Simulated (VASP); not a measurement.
# MnO2 (P4_2/mnm) in VASP: relaxation of shape and atoms at fixed volume with PBE+U

Aim: the relaxation of shape and atoms at fixed volume of MnO2 with PBE+U.

Program: VASP 6.6.1. These are calculated values, not measurements. Logs are shortened: lines on timing, memory, paths and dates and some standing lists are left out, and cuts for length are marked.

## Step 1: The cell of the first run

The structure is tetragonal, space group P4_2/mnm (No. 136). Conventional cell: a = 4.496 Å, b = 4.496 Å, c = 2.965 Å, α = 90.00°, β = 90.00°, γ = 90.00°. Within 2.6 Å of Mn (site symmetry mmm) lie 6 O at 1.93 to 1.95 Å. Within 2.6 Å of O (site symmetry m2m) lie 3 Mn at 1.93 to 1.95 Å and 1 O at 2.46 Å.

## Step 2: Relaxation of shape and atoms at fixed volume, PBE+U, collinear spin, antiferromagnetic start (9.99 Å³/atom)

INCAR reads:

```
PREC     = Accurate       # precision mode
ENCUT    = 600            # plane-wave cutoff, eV
EDIFF    = 1E-7           # SCF threshold, eV
ISMEAR   = 0              # smearing method
SIGMA    = 0.05           # smearing width, eV
LREAL    = False          # projectors in reciprocal space
LASPH    = True           # aspherical terms in the spheres
NELM     = 150            # most SCF steps
ALGO     = Normal         # electronic algorithm
ISIF     = 4              # what is computed and relaxed
LWAVE    = False          # write WAVECAR
LCHARG   = False          # write CHGCAR
ISPIN    = 2              # spin polarisation
MAGMOM   = 2.96 -2.96 0 0 0 0 # initial moments
LORBIT   = 11             # projections on sites
LMAXMIX  = 4              # l up to which the mixer works
LDAU     = True           # DFT+U
LDAUTYPE = 2            
LDAUL    = 2 -1           # shell
LDAUU    = 3.9 0          # U, eV
LDAUJ    = 0 0          
LDAUPRINT= 1            
GGA      = PE             # functional
IBRION   = 2              # ionic algorithm
NSW      = 60             # ionic steps
EDIFFG   = -0.01          # ionic threshold
KPAR     = 4
```

KPOINTS reads:

```
regular mesh
0
Gamma
  6 6 8
```

POSCAR reads:

```
MnO2
1.0
    4.4959937882     -0.0000060058      0.0000000000
   -0.0000060058      4.4959937882      0.0000000000
    0.0000000000      0.0000000000      2.9650493006
Mn O
2 4
Direct
    0.0000000000      0.0000000000      0.0000000000
    0.5000000000      0.5000000000      0.5000000000
    0.3064203447      0.3064203447      0.0000000000
    0.1935799006      0.8064200994      0.5000000000
    0.6935796553      0.6935796553      0.0000000000
    0.8064200994      0.1935799006      0.5000000000
```

Potentials or basis: VASP PAW PBE potentials, release 64 (Mn_pv, O).

Started as:

```sh
$ cat potpaw_PBE.64/Mn_pv/POTCAR potpaw_PBE.64/O/POTCAR > POTCAR
$ mpirun -np 4 vasp_std > vasp.out
```

OUTCAR:

```text
PREC = Accurate
   ENCUT = 600
   EDIFF = 1E-7
   ISMEAR = 0
   LREAL = False
   LASPH = True
   NELM = 150
   ISIF = 4
   ISPIN = 2
   LORBIT = 11
   GGA = PE
   IBRION = 2
   NSW = 60
   EDIFFG = -0.01

 ion  position               nearest neighbor table
   1  0.000  0.000  0.000-   4 1.93   6 1.93   4 1.93   6 1.93   5 1.95   3 1.95
   2  0.500  0.500  0.500-   3 1.93   5 1.93   3 1.93   5 1.93   4 1.95   6 1.95
   3  0.306  0.306  0.000-   2 1.93   2 1.93   1 1.95
   4  0.194  0.806  0.500-   1 1.93   1 1.93   2 1.95
   5  0.694  0.694  0.000-   2 1.93   2 1.93   1 1.95
   6  0.806  0.194  0.500-   1 1.93   1 1.93   2 1.95

  LATTYP: Found a simple tetragonal cell.
 ALAT       =     4.4959937882
 C/A-ratio  =     0.6594869656

  Lattice vectors:

 A1 = (   4.4959937882,  -0.0000060058,   0.0000000000)
 A2 = (  -0.0000060058,   4.4959937882,   0.0000000000)
 A3 = (   0.0000000000,   0.0000000000,   2.9650493006)

Analysis of symmetry for initial positions (statically):
=====================================================================
 Subroutine PRICEL returns:
 Original cell was already a primitive cell.

 Routine SETGRP: Setting up the symmetry group for a
 simple tetragonal supercell.

 Subroutine GETGRP returns: Found 16 space group operations
 (whereof  8 operations were pure point group operations)
 out of a pool of 16 trial point group operations.

The static configuration has the point symmetry D_2h.
 The point group associated with its full space group is D_4h.

Analysis of symmetry for dynamics (positions and initial velocities):
=====================================================================
 Subroutine PRICEL returns:
 Original cell was already a primitive cell.

 Routine SETGRP: Setting up the symmetry group for a
 simple tetragonal supercell.

 Subroutine GETGRP returns: Found 16 space group operations
 (whereof  8 operations were pure point group operations)
 out of a pool of 16 trial point group operations.

[... 324 lines left out ...]
  o =  0.5085  v =  0.0000  0.7071  0.0000 -0.7071  0.0000  0.0000  0.0000  0.0000  0.0000  0.0000      0.0000  0.0000  0.0000  0.0000  0.0000  0.0000  0.0000  0.0000  0.0000  0.0000
  o =  0.9586  v = -0.5359  0.0000 -0.8443  0.0000 -0.0000  0.0000  0.0000  0.0000  0.0000  0.0000      0.0000  0.0000  0.0000  0.0000  0.0000  0.0000  0.0000  0.0000  0.0000  0.0000
  o =  0.9646  v =  0.0000  0.7071  0.0000  0.7071  0.0000  0.0000  0.0000  0.0000  0.0000  0.0000      0.0000  0.0000  0.0000  0.0000  0.0000  0.0000  0.0000  0.0000  0.0000  0.0000
  o =  0.9647  v =  0.0000 -0.0000 -0.0000  0.0000  1.0000  0.0000  0.0000  0.0000  0.0000  0.0000      0.0000  0.0000  0.0000  0.0000  0.0000  0.0000  0.0000  0.0000  0.0000  0.0000

atom =   2  type =  1  l = 2

 onsite density matrix

spin component  1

  0.2224  0.0000  0.1077  0.0000  0.0000
  0.0000  0.2134  0.0000  0.1060  0.0000
  0.1077  0.0000  0.1309  0.0000 -0.0000
  0.0000  0.1060  0.0000  0.2134  0.0000
  0.0000  0.0000 -0.0000  0.0000  0.1173

spin component  2

  0.6286  0.0000 -0.2094  0.0000 -0.0000
  0.0000  0.7365  0.0000 -0.2281  0.0000
 -0.2094  0.0000  0.8256  0.0000  0.0000
  0.0000 -0.2281  0.0000  0.7365  0.0000
 -0.0000  0.0000  0.0000  0.0000  0.9647

 occupancies and eigenvectors

  o =  0.0596  v = -0.5518 -0.0000  0.8340  0.0000  0.0000  0.0000  0.0000  0.0000  0.0000  0.0000      0.0000  0.0000  0.0000  0.0000  0.0000  0.0000  0.0000  0.0000  0.0000  0.0000
  o =  0.1075  v =  0.0000  0.7071  0.0000 -0.7071  0.0000  0.0000  0.0000  0.0000  0.0000  0.0000      0.0000  0.0000  0.0000  0.0000  0.0000  0.0000  0.0000  0.0000  0.0000  0.0000
  o =  0.1173  v = -0.0000  0.0000  0.0000  0.0000 -1.0000  0.0000  0.0000  0.0000  0.0000  0.0000      0.0000  0.0000  0.0000  0.0000  0.0000  0.0000  0.0000  0.0000  0.0000  0.0000
  o =  0.2937  v = -0.8340 -0.0000 -0.5518  0.0000  0.0000  0.0000  0.0000  0.0000  0.0000  0.0000      0.0000  0.0000  0.0000  0.0000  0.0000  0.0000  0.0000  0.0000  0.0000  0.0000
  o =  0.3194  v =  0.0000  0.7071  0.0000  0.7071  0.0000  0.0000  0.0000  0.0000  0.0000  0.0000      0.0000  0.0000  0.0000  0.0000  0.0000  0.0000  0.0000  0.0000  0.0000  0.0000
  o =  0.4957  v =  0.0000  0.0000  0.0000  0.0000  0.0000 -0.8443  0.0000 -0.5359  0.0000 -0.0000      0.0000  0.0000  0.0000  0.0000  0.0000  0.0000  0.0000  0.0000  0.0000  0.0000
  o =  0.5085  v =  0.0000  0.0000  0.0000  0.0000  0.0000  0.0000 -0.7071  0.0000 -0.7071  0.0000      0.0000  0.0000  0.0000  0.0000  0.0000  0.0000  0.0000  0.0000  0.0000  0.0000
  o =  0.9586  v =  0.0000  0.0000  0.0000  0.0000  0.0000 -0.5359  0.0000  0.8443  0.0000  0.0000      0.0000  0.0000  0.0000  0.0000  0.0000  0.0000  0.0000  0.0000  0.0000  0.0000
  o =  0.9646  v =  0.0000  0.0000  0.0000  0.0000  0.0000  0.0000  0.7071  0.0000 -0.7071 -0.0000      0.0000  0.0000  0.0000  0.0000  0.0000  0.0000  0.0000  0.0000  0.0000  0.0000
  o =  0.9647  v =  0.0000  0.0000  0.0000  0.0000  0.0000  0.0000 -0.0000  0.0000  0.0000 -1.0000      0.0000  0.0000  0.0000  0.0000  0.0000  0.0000  0.0000  0.0000  0.0000  0.0000

--------------------------------------- Ionic step        4  -------------------------------------------

 number of electron      50.0000004 magnetization       0.0000001

 Free energy of the ion-electron system (eV)
  ---------------------------------------------------
  ext. energy  EPLUGINS =         0.00000000
  ---------------------------------------------------
  free energy    TOTEN  =       -42.37505520 eV

  energy without entropy =      -42.37492465  energy(sigma->0) =      -42.37498992

 E-fermi :   4.3083     XC(G=0): -11.5877

 val. band max:        4.2763804149   @ k =   0.0000   0.0000   0.0000
 cond. band min:       4.3401054902   @ k =   0.0000   0.0000   0.0000
 fundamental gap:      0.0637250753
 Fermi energy:         4.3082521825

 spin component 1

 k-point     1 :       0.0000    0.0000    0.0000
  band No.  band energies     occupation
      1     -46.7333      1.00000
      2     -46.6875      1.00000
      3     -46.6416      1.00000
      4     -43.3935      1.00000
      5     -43.3047      1.00000
      6     -43.2964      1.00000
[... 1612 lines left out ...]
  FREE ENERGIE OF THE ION-ELECTRON SYSTEM (eV)
  ---------------------------------------------------
  free  energy   TOTEN  =       -42.3750551961 eV

  energy  without entropy=      -42.3749246502  energy(sigma->0) =      -42.37498992

 reached required accuracy - stopping structural energy minimisation

 total charge

# of ion       s       p       d       tot
------------------------------------------
    1        0.329   6.413   4.760  11.502
    2        0.329   6.413   4.760  11.502
    3        1.562   3.442   0.000   5.005
    4        1.562   3.442   0.000   5.005
    5        1.562   3.442   0.000   5.005
    6        1.562   3.442   0.000   5.005
--------------------------------------------------
tot          6.907  26.594   9.521  43.022

 magnetization (x)

# of ion       s       p       d       tot
------------------------------------------
    1        0.018   0.029   2.992   3.039
    2       -0.018  -0.029  -2.992  -3.039
    3       -0.001  -0.003   0.000  -0.003
    4        0.001   0.003   0.000   0.003
    5       -0.001  -0.003   0.000  -0.003
    6        0.001   0.003   0.000   0.003
--------------------------------------------------
tot          0.000   0.000  -0.000  -0.000
```

OSZICAR:

```text
N       E                     dE             d eps       ncg     rms          rms(c)
DAV:   1     0.694654388228E+03    0.69465E+03   -0.30962E+04  6056   0.219E+03
DAV:   2     0.341254349802E+02   -0.66053E+03   -0.62199E+03  6462   0.594E+02
DAV:   3    -0.524036103594E+02   -0.86529E+02   -0.84208E+02  7928   0.200E+02
DAV:   4    -0.564257377502E+02   -0.40221E+01   -0.35604E+01  6828   0.365E+01
[... 35 lines left out ...]
DAV:   2    -0.423750718675E+02    0.27136E-04   -0.22393E-04  6260   0.130E-01    0.420E-02
DAV:   3    -0.423750597317E+02    0.12136E-04   -0.31768E-05  7932   0.686E-02    0.339E-02
DAV:   4    -0.423750549893E+02    0.47424E-05   -0.13306E-05  8022   0.448E-02    0.106E-02
DAV:   5    -0.423750550963E+02   -0.10705E-06   -0.14408E-06  6706   0.126E-02    0.547E-03
DAV:   6    -0.423750551961E+02   -0.99754E-07   -0.12189E-07  3914   0.293E-03
   4 F= -.42375055E+02 E0= -.42374990E+02  d E =-.396926E-04  mag=     0.0000
```

CONTCAR:

```text
MnO2
   1.00000000000000
     4.5020236988613602   -0.0000055739649262    0.0000000000000000
    -0.0000055739649262    4.5020236988613602    0.0000000000000000
     0.0000000000000000    0.0000000000000000    2.9571119771962322
  Mn              O
     2     4
Direct
     0.0000000000000000    0.0000000000000000    0.0000000000000000
     0.5000000000000000    0.5000000000000000    0.5000000000000000
     0.3066429881863939    0.3066429881863939    0.0000000000000000
     0.1933572571139236    0.8066427428860764    0.5000000000000000
     0.6933570118136061    0.6933570118136061    1.0000000000000000
     0.8066427428860764    0.1933572571139236    0.5000000000000000

  0.00000000E+00  0.00000000E+00  0.00000000E+00
  0.00000000E+00  0.00000000E+00  0.00000000E+00
  0.00000000E+00  0.00000000E+00  0.00000000E+00
  0.00000000E+00  0.00000000E+00  0.00000000E+00
  0.00000000E+00  0.00000000E+00  0.00000000E+00
  0.00000000E+00  0.00000000E+00  0.00000000E+00
```

Wall time 3.3 min (4 MPI ranks of Oxide Virtual Turin-like, shared host); peak memory 0.28 GiB.

What came out:

```yaml
Free_energy: -42.3751 eV
Energy_gained_by_relaxing: 0.1 meV/atom
Ionic_steps: 4
Pressure_after_relaxing: -6.4 GPa
Largest_force_after_relaxing: 0.004 eV/Å
Band_gap_on_the_k_mesh: 0.06 eV
Net_moment: 0.00 μB per cell
Site_moments: Mn +3.04, -3.04; O -0.00, +0.00 (each value once) μB
Valence_electrons_inside_the_program's_atomic_spheres: Mn 11.50; O 5.00
```

Forces in eV/Å, atoms in the order of the input:
```
Mn   0.000  0.000  0.000
Mn   0.000  0.000  0.000
O   -0.003 -0.003  0.000
O    0.003 -0.003  0.000
O    0.003  0.003  0.000
O   -0.003  0.003  0.000
```

The path:
```
step  energy change (eV)  largest force (eV/Å)  pressure (GPa)  volume (Å³)
   1              0.0000                0.0453           -6.55        59.94
   2             -0.0007                0.0191           -6.39        59.94
   3             -0.0007                0.0158           -6.40        59.94
   4             -0.0007                0.0041           -6.39        59.94
```

Final structure:
```
Mn O
1.0
     4.50202   -0.00001    0.00000
    -0.00001    4.50202    0.00000
     0.00000    0.00000    2.95711
Mn O
2 4
Direct
  0.00000 0.00000 0.00000
  0.50000 0.50000 0.50000
  0.30664 0.30664 0.00000
  0.19336 0.80664 0.50000
  0.69336 0.69336 0.00000
  0.80664 0.19336 0.50000
```

Eigenvalues of the final occupation matrices:
```tsv
site	spin	trace	eigenvalues
site 1 d	1	3.89	0.50 0.51 0.96 0.96 0.96
site 1 d	2	0.90	0.06 0.11 0.12 0.29 0.32
site 2 d	1	0.90	0.06 0.11 0.12 0.29 0.32
site 2 d	2	3.89	0.50 0.51 0.96 0.96 0.96
```
